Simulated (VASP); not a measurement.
# Zr (P6_3/mmc) in VASP: notebook

The runs below take Zr through relaxation of cell and atoms, with PBEsol.

All numbers are computed with VASP 6.6.1; they aren't measurements. Logs are shortened: lines on timing, memory, paths and dates and some standing lists are left out, and cuts for length are marked.

## Step 1: The cell of the first run

The structure is hexagonal, space group P6_3/mmc (No. 194). The conventional cell has a = 3.183 Å, b = 3.183 Å, c = 5.118 Å, α = 90.00°, β = 90.00°, γ = 120.00°. Within 4.1 Å of Zr (site symmetry -6m2) lie 12 Zr at 3.15 to 3.18 Å.

## Step 2: Relaxation of cell and atoms, PBEsol

INCAR

```
SYSTEM = Zr
ALGO     = Fast           ! electronic algorithm
EDIFF    = 1E-7           ! SCF threshold, eV
EDIFFG   = -0.001         ! ionic threshold
ENCUT    = 600            ! plane-wave cutoff, eV
GGA      = PS             ! functional
IBRION   = 2              ! ionic algorithm
ISIF     = 3              ! what is computed and relaxed
ISMEAR   = -1             ! smearing method
LASPH    = .True.         ! aspherical terms in the spheres
LCHARG   = .False.        ! write CHGCAR
LREAL    = .False.        ! projectors in reciprocal space
LWAVE    = .False.        ! write WAVECAR
NELM     = 60             ! most SCF steps
NSW      = 80             ! ionic steps
PREC     = Accurate       ! precision mode
SIGMA    = 0.15           ! smearing width, eV
```

KPOINTS

```
k-points
0
Gamma
  15 15 8
  0 0 0
```

POSCAR

```
Zr
1.0
    3.1834311814      0.0000000000      0.0000000000
   -1.5917155907      2.7569322743      0.0000000000
    0.0000000000      0.0000000000      5.1176265358
Zr
2
Direct
    0.3333333333      0.6666666667      0.2500000000
    0.6666666667      0.3333333333      0.7500000000
```

Potentials or basis: VASP PAW PBE potentials, release 64 (Zr_sv).

Run with:

```sh
> cat potpaw_PBE.64/Zr_sv/POTCAR > POTCAR
> mpirun -np 1 vasp_std > vasp.out
```

OUTCAR:

```text
SYSTEM = Zr
   EDIFF = 1E-7
   EDIFFG = -0.001
   ENCUT = 600
   GGA = PS
   IBRION = 2
   ISIF = 3
   ISMEAR = -1
   LASPH = .True.
   LREAL = .False.
   NELM = 60
   NSW = 80
   PREC = Accurate

 ion  position               nearest neighbor table
   1  0.333  0.667  0.250-   2 3.15   2 3.15   2 3.15   2 3.15   2 3.15   2 3.15
   2  0.667  0.333  0.750-   1 3.15   1 3.15   1 3.15   1 3.15   1 3.15   1 3.15

  LATTYP: Found a hexagonal cell.
 ALAT       =     3.1834311814
 C/A-ratio  =     1.6075819593

  Lattice vectors:

 A1 = (   3.1834311814,   0.0000000000,   0.0000000000)
 A2 = (  -1.5917155907,   2.7569322743,   0.0000000000)
 A3 = (   0.0000000000,   0.0000000000,   5.1176265358)

Analysis of symmetry for initial positions (statically):
=====================================================================
 Subroutine PRICEL returns:
 Original cell was already a primitive cell.

 Routine SETGRP: Setting up the symmetry group for a
 hexagonal supercell.

 Subroutine GETGRP returns: Found 24 space group operations
 (whereof 12 operations were pure point group operations)
 out of a pool of 24 trial point group operations.

The static configuration has the point symmetry D_3d.
 The point group associated with its full space group is D_6h.

Analysis of symmetry for dynamics (positions and initial velocities):
=====================================================================
 Subroutine PRICEL returns:
 Original cell was already a primitive cell.

 Routine SETGRP: Setting up the symmetry group for a
 hexagonal supercell.

 Subroutine GETGRP returns: Found 24 space group operations
 (whereof 12 operations were pure point group operations)
 out of a pool of 24 trial point group operations.

The dynamic configuration has the point symmetry D_3d.
 The point group associated with its full space group is D_6h.

 Subroutine INISYM returns: Found 24 space group operations
 (whereof 12 operations are pure point group operations),
 and found     1 'primitive' translations

----------------------------------------------------------------------------------------

                                     Primitive cell

  volume of cell :      44.9149

  direct lattice vectors                    reciprocal lattice vectors
     3.183431181  0.000000000  0.000000000     0.314126470  0.181361002  0.000000000
    -1.591715591  2.756932274  0.000000000     0.000000000  0.362722004  0.000000000
     0.000000000  0.000000000  5.117626536     0.000000000  0.000000000  0.195403082

  length of vectors
     3.183431181  3.183431181  5.117626536     0.362722004  0.362722004  0.195403082

  position of ions in fractional coordinates (direct lattice)
     0.333333333  0.666666667  0.250000000
     0.666666667  0.333333333  0.750000000

  ion indices of the primitive-cell ions
   primitive index   ion index
                 1           1
                 2           2

----------------------------------------------------------------------------------------

 KPOINTS: k-points

Automatic generation of k-mesh.
 Grid dimensions read from file:
 generate k-points for:   15   15    8

 Generating k-lattice:

  Cartesian coordinates                     Fractional coordinates (reciprocal lattice)
     0.020941765  0.012090733  0.000000000     0.066666667  0.000000000  0.000000000
     0.000000000  0.024181467  0.000000000     0.000000000  0.066666667  0.000000000
     0.000000000  0.000000000  0.024425385     0.000000000  0.000000000  0.125000000

  Length of vectors
     0.024181467  0.024181467  0.024425385

  Shift w.r.t. Gamma in fractional coordinates (k-lattice)
     0.000000000  0.000000000  0.000000000

 Subroutine IBZKPT returns following result:
 ===========================================

 Found    135 irreducible k-points:

 Following reciprocal coordinates:
            Coordinates               Weight
  0.000000  0.000000  0.000000      1.000000
  0.066667 -0.000000  0.000000      6.000000
  0.133333 -0.000000  0.000000      6.000000
  0.200000 -0.000000  0.000000      6.000000
  0.266667 -0.000000  0.000000      6.000000
  0.333333 -0.000000  0.000000      6.000000
[... 16 lines left out ...]
  0.333333  0.200000  0.000000     12.000000
  0.400000  0.200000  0.000000      6.000000
 [... further k-points ...]
   k-points           NKPTS =    135   k-points in BZ     NKDIM =    135   number of bands    NBANDS=     16
   number of dos      NEDOS =    301   number of ions     NIONS =      2
   total plane-waves  NPLWV =  32928
   dimension x,y,z NGX =    28 NGY =   28 NGZ =   42
   dimension x,y,z NGXF=    56 NGYF=   56 NGZF=   84
   ions per type =               2
   NGX,Y,Z   is equivalent  to a cutoff of  14.62, 14.62, 13.64 a.u.
   NGXF,Y,Z  is equivalent  to a cutoff of  29.24, 29.24, 27.29 a.u.
 SYSTEM =  Zr
   PREC   = accura    normal or accurate (medium, high low for compatibility)
   ISTART =      0    job   : 0-new  1-cont  2-samecut
   ICHARG =      2    charge: 1-file 2-atom 10-const
   ISPIN  =      1    spin polarized calculation?
   LNONCOLLINEAR =      F non collinear calculations
   LSORBIT =      F    spin-orbit coupling
   LASPH  =      T    aspherical Exc in radial PAW
   ENCUT  =  600.0 eV  44.10 Ry    6.64 a.u.   6.36  6.36 10.22*2*pi/ulx,y,z
   NELM   =     60;   NELMIN=  2; NELMDL= -5     # of ELM steps
   EDIFF  = 0.1E-06   stopping-criterion for ELM
   LREAL  =      F    real-space projection
   EDIFFG = -.1E-02   stopping-criterion for IOM
   NSW    =     80    number of steps for IOM
   IBRION =      2    ionic relax: 0-MD 1-quasi-New 2-CG
   NFREE  =      1    steps in history (QN), initial steepest desc. (CG)
   ISIF   =      3    stress and relaxation
   ISYM   =      2    0-nonsym 1-usesym 2-fastsym
   POTIM  = 0.5000    time-step for ionic-motion
   TEBEG  =    0.0;   TEEND  =   0.0 temperature during run
   PSTRESS=    0.0 pullay stress
   NELECT =      24.0000    total number of electrons
   NUPDOWN=      -1.0000    fix difference up-down
   EMIN   =  10.00;   EMAX   =-10.00  energy-range for DOS
   EFERMI =   0.00;   METHOD = LEGACY
   ISMEAR =    -1;   SIGMA  =   0.15  broadening in eV -4-tet -1-fermi 0-gaus
   EFERMI_NEDOS =   21; number of points for ismear=-14 and -15
   IALGO  =     68    algorithm
   IMIX   =      4    mixing-type and parameters
     AMIX     =   0.40;   BMIX     =  1.00
     AMIX_MAG =   1.60;   BMIX_MAG =  1.00
  volume/ion in A,a.u.               =      22.46       151.55
  Fermi-wavevector in a.u.,A,eV,Ry     =   1.328460  2.510426 24.011648  1.764806
  Thomas-Fermi vector in A             =   2.457696
   LORBIT       =      0    0 simple, 1 ext, 2 COOP (PROOUT), +10 PAW based schemes
   GGA     = PS    functional components
   LHFCALC =     F    Hartree Fock is set to
   AEXX    =    0.0000 exact exchange contribution
   IVDW    =     0    specifies the selected vdW correction
   LEPSILON=     F    determine dielectric tensor
   LRPA    =     F    only Hartree local field effects (RPA)
 conjugate gradient relaxation of ions
 non-spin polarized calculation
 RMM-DIIS sequential band-by-band and
  energy-cutoff  :      600.00
  volume of cell :       44.91
 maximum number of plane-waves:      1522
 NGX is ok and might be reduce to    28

--------------------------------------- Ionic step        1  -------------------------------------------

 number of electron      24.0000000 magnetization

 Free energy of the ion-electron system (eV)
  ---------------------------------------------------
  ext. energy  EPLUGINS =         0.00000000
  ---------------------------------------------------
  free energy    TOTEN  =       -18.24110970 eV

  energy without entropy =      -18.07669842  energy(sigma->0) =      -18.15890406

------------------------ aborting loop because EDIFF is reached ----------------------------------------

  FORCE on cell =-STRESS in cart. coord.  units (eV):
  Direction    XX          YY          ZZ          XY          YZ          ZX
  --------------------------------------------------------------------------------------
  -------------------------------------------------------------------------------------
  Total        0.0343466      0.0343466      0.1566538      0.0000000     -0.0000000      0.0000000
  in kB        1.2251927      1.2251927      5.5880623      0.0000000     -0.0000000      0.0000000
  external PRESSURE =       2.6794826 kB  Pullay stress =       0.0000000 kB
[... 89 lines left out ...]
  FREE ENERGIE OF THE ION-ELECTRON SYSTEM (eV)
  ---------------------------------------------------
  free  energy   TOTEN  =       -18.2413154269 eV

  energy  without entropy=      -18.0759735994  energy(sigma->0) =      -18.15864451

[... ionic steps 4 to 8 ...]

--------------------------------------- Ionic step        9  -------------------------------------------

 number of electron      24.0000000 magnetization

------------------------ aborting loop because EDIFF is reached ----------------------------------------

  FORCE on cell =-STRESS in cart. coord.  units (eV):
  Direction    XX          YY          ZZ          XY          YZ          ZX
  --------------------------------------------------------------------------------------
  -------------------------------------------------------------------------------------
  Total       -0.0021968     -0.0021968     -0.0041028      0.0000000      0.0000000      0.0000000
  in kB       -0.0781691     -0.0781691     -0.1459918      0.0000000      0.0000000      0.0000000
  external PRESSURE =      -0.1007766 kB  Pullay stress =       0.0000000 kB
[... 57 lines left out ...]
  energy  without entropy=      -18.0756775392  energy(sigma->0) =      -18.15853483

--------------------------------------- Ionic step       11  -------------------------------------------

 number of electron      24.0000000 magnetization

 Free energy of the ion-electron system (eV)
  ---------------------------------------------------
  ext. energy  EPLUGINS =         0.00000000
  ---------------------------------------------------
  free energy    TOTEN  =       -18.24139274 eV

  energy without entropy =      -18.07564903  energy(sigma->0) =      -18.15852089

 E-fermi :   9.1824     XC(G=0): -11.3560

 val. band max:        9.1553392373   @ k =   0.3333   0.2667   0.3750
 cond. band min:       9.2051333929   @ k =   0.2667   0.2667   0.5000
 fundamental gap:      0.0497941556
 Fermi energy:         9.1823516006

 k-point     1 :       0.0000    0.0000    0.0000
  band No.  band energies     occupation
      1     -39.4153      2.00000
      2     -39.2451      2.00000
      3     -18.0114      2.00000
      4     -17.0448      2.00000
      5     -17.0448      2.00000
      6     -16.9089      2.00000
[... 8 lines left out ...]
     15      10.8240      0.00004
     16      10.8240      0.00004
[... 420 lines left out ...]
  band No.  band energies     occupation
      1     -39.2360      2.00000
      2     -39.2015      2.00000
      3     -17.7747      2.00000
      4     -17.5960      2.00000
      5     -17.4522      2.00000
      6     -17.4376      2.00000
[... 8 lines left out ...]
     15      10.8622      0.00003
     16      13.5790      0.00000

 [... further k-points ...]
[... 5 lines left out ...]
  --------------------------------------------------------------------------------------
  -------------------------------------------------------------------------------------
  Total       -0.0006422     -0.0006422     -0.0018250      0.0000000      0.0000000      0.0000000
  in kB       -0.0228518     -0.0228518     -0.0649437      0.0000000      0.0000000      0.0000000
  external PRESSURE =      -0.0368824 kB  Pullay stress =       0.0000000 kB
[... 17 lines left out ...]
  FREE ENERGIE OF THE ION-ELECTRON SYSTEM (eV)
  ---------------------------------------------------
  free  energy   TOTEN  =       -18.2413927402 eV

  energy  without entropy=      -18.0756490333  energy(sigma->0) =      -18.15852089

 reached required accuracy - stopping structural energy minimisation
```

Run time: 24 min. Hardware: 1 thread of Intel Xeon Platinum 8488C (Sapphire Rapids), shared host; peak memory 0.26 GiB.

Results:

- Free energy: -18.2414 eV
- Relaxed volume: 22.51 Å³/atom
- Relaxed cell: a = 3.181 Å, b = 3.181 Å, c = 5.138 Å, α = 90.00°, β = 90.00°, γ = 120.00°
- Space group after relaxing (to 0.1 Å): P6_3/mmc (No. 194)
- Energy gained by relaxing: 0.1 meV/atom
- Ionic steps: 11
- Pressure after relaxing: 0.0 GPa
- Band gap on the k mesh: zero (bands 12 and 13 overlap by 1.28 eV)

The path:
```tsv
step	energy change (eV)	largest force (eV/Å)	pressure (GPa)	volume (Å³)
1	0.0000	0.0000	0.27	44.91
2	-0.0001	0.0000	-0.29	45.16
3	-0.0002	0.0000	-0.09	45.07
4	-0.0003	0.0000	-0.05	45.04
5	-0.0003	0.0000	-0.02	45.03
6	-0.0003	0.0000	0.00	45.02
7	-0.0003	0.0000	-0.01	45.03
8	-0.0003	0.0000	-0.01	45.02
9	-0.0003	0.0000	-0.01	45.03
10	-0.0003	0.0000	0.02	45.02
11	-0.0003	0.0000	0.00	45.02
```

Final structure:
```cif
data_structure
_symmetry_space_group_name_H-M 'P 1'
_symmetry_Int_Tables_number 1
_cell_length_a 3.1809
_cell_length_b 3.1809
_cell_length_c 5.1382
_cell_angle_alpha 90.000
_cell_angle_beta 90.000
_cell_angle_gamma 120.000
_cell_volume 45.02
loop_
_atom_site_label
_atom_site_type_symbol
_atom_site_fract_x
_atom_site_fract_y
_atom_site_fract_z
_atom_site_occupancy
Zr1 Zr 0.33333 0.66667 0.25000 1
Zr2 Zr 0.66667 0.33333 0.75000 1
```

Caveat: the PAW data sets were made with another functional, which shifts forces and pressure a little.

## Step 3: Relaxation of cell and atoms, PBEsol

INCAR is that of step 2.

KPOINTS is that of step 2.

POSCAR

```
Zr
1.0
    3.1834312004      0.0000000000      0.0000000000
   -1.5917156002      2.7569322907      0.0000000000
    0.0000000000      0.0000000000      5.1176264924
Zr
2
Direct
    0.3333333333      0.6666666667      0.2500000000
    0.6666666667      0.3333333333      0.7500000000
```

Potentials or basis: VASP PAW PBE potentials, release 64 (Zr_sv).

Run with:

```sh
> cat potpaw_PBE.64/Zr_sv/POTCAR > POTCAR
> mpirun -np 1 vasp_std > vasp.out
```

Run time: 6.7 min. Hardware: 1 thread of Intel Xeon 6975P-C (Granite Rapids), shared host; peak memory 0.25 GiB.

It converged, with:

```yaml
Free_energy: -18.2414 eV
Relaxed_volume: 22.51 Å³/atom
Relaxed_cell: a = 3.181 Å, b = 3.181 Å, c = 5.138 Å, α = 90.00°, β = 90.00°, γ = 120.00°
Space_group_after_relaxing_to_0.1_Å: P6_3/mmc (No. 194)
Energy_gained_by_relaxing: 0.1 meV/atom
Ionic_steps: 11
Pressure_after_relaxing: 0.0 GPa
Band_gap_on_the_k_mesh: zero (bands 12 and 13 overlap by 1.28 eV)
```

Step by step:
```csv
step,energy change (eV),largest force (eV/Å),pressure (GPa),volume (Å³)
1,0.0000,0.0000,0.27,44.91
2,-0.0001,0.0000,-0.29,45.16
3,-0.0002,0.0000,-0.09,45.07
4,-0.0003,0.0000,-0.05,45.04
5,-0.0003,0.0000,-0.02,45.03
6,-0.0003,0.0000,0.00,45.02
7,-0.0003,0.0000,-0.01,45.03
8,-0.0003,0.0000,0.00,45.02
9,-0.0003,0.0000,-0.01,45.03
10,-0.0003,0.0000,0.02,45.02
11,-0.0003,0.0000,0.00,45.02
```

Final structure:
```
Zr
1.0
     3.18088    0.00000    0.00000
    -1.59044    2.75473    0.00000
     0.00000    0.00000    5.13818
Zr
2
Direct
  0.33333 0.66667 0.25000
  0.66667 0.33333 0.75000
```

Levels at points of the mesh, in eV from the Fermi level:
| k point | band 8 | band 9 | band 10 | band 11 | band 12 | band 13 | band 14 | band 15 | band 16 |
| --- | --- | --- | --- | --- | --- | --- | --- | --- | --- |
| (0.00, 0.00, 0.00) | -26.08 | -5.67 | -3.08 | 0.95 | 0.95 | 0.97 | 1.27 | 1.64 | 1.64 |
| (0.00, 0.00, 0.50) | -26.15 | -3.95 | -3.95 | 0.05 | 0.05 | 0.87 | 0.87 | 0.87 | 0.87 |

Caveat: the PAW data sets were made with another functional, which shifts forces and pressure a little.

The gap in the log of VASP goes by the Fermi energy; the results here count the filled bands.